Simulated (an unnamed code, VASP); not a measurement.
One calculation of CsTl3Au3, two programs

```
CELL_PARAMETERS angstrom
6.27712 0.00000 0.00000
0.00000 6.27712 0.00000
0.00000 0.00000 6.27712
ATOMIC_POSITIONS crystal
Cs 0.50000 0.50000 0.50000
Tl 0.00000 0.50000 0.50000
Tl 0.50000 0.50000 0.00000
Tl 0.50000 0.00000 0.50000
Au 0.00000 0.50000 0.00000
Au 0.50000 0.00000 0.00000
Au 0.00000 0.00000 0.50000
```

Change from the starting cell: species swapped into the Ce3GaBr3 type (Pm-3m, No. 221).

Alike in both runs: functional PBE; k mesh 6 × 6 × 6; occupations gaussian, width 0.1 eV; no spin polarisation.

The unnamed code relaxed the structure, and its values are those at the end. VASP's run is a single point on that final structure, the one shown.

```csv
,VASP,unnamed code
version,VASP 6.6.1,unnamed code
potentials or method,"VASP PAW PBE potentials, release 64 (Cs_sv, Tl_d, Au)","scalar-relativistic, plane waves, PAW"
plane-wave cutoff (eV),520,420
valence electrons in the cell,81,105
```

|  | VASP | unnamed code | unnamed code less VASP |
| --- | --- | --- | --- |
| gap on the k mesh at the Fermi level (eV) | none | none | - |
| pressure (GPa) | 0.0 | 0.0 | -0.04 |

A gap of «none» marks a metal or a gap that the smearing closes. The functional is the same, so the differences come from potentials, cutoffs and numerics. VASP's potentials hold 81 valence electrons a cell and the unnamed code's 105, so a difference there can come from the potentials and not from the codes.

Spin-orbit coupling is off throughout.

Run times:

- unnamed code: 74 s of wall time on 1 thread of an Arm Neoverse N1, started by `dft run input.yaml --threads 1 --pin off --max-ram 2048MiB --backend cpu --events-out ev --progress --plain --runs-dir out`.

Each time is that of a single run on a shared host, so it is rough. The unnamed code's time covers its whole relaxation, of 2 steps. The unnamed code was a development build.
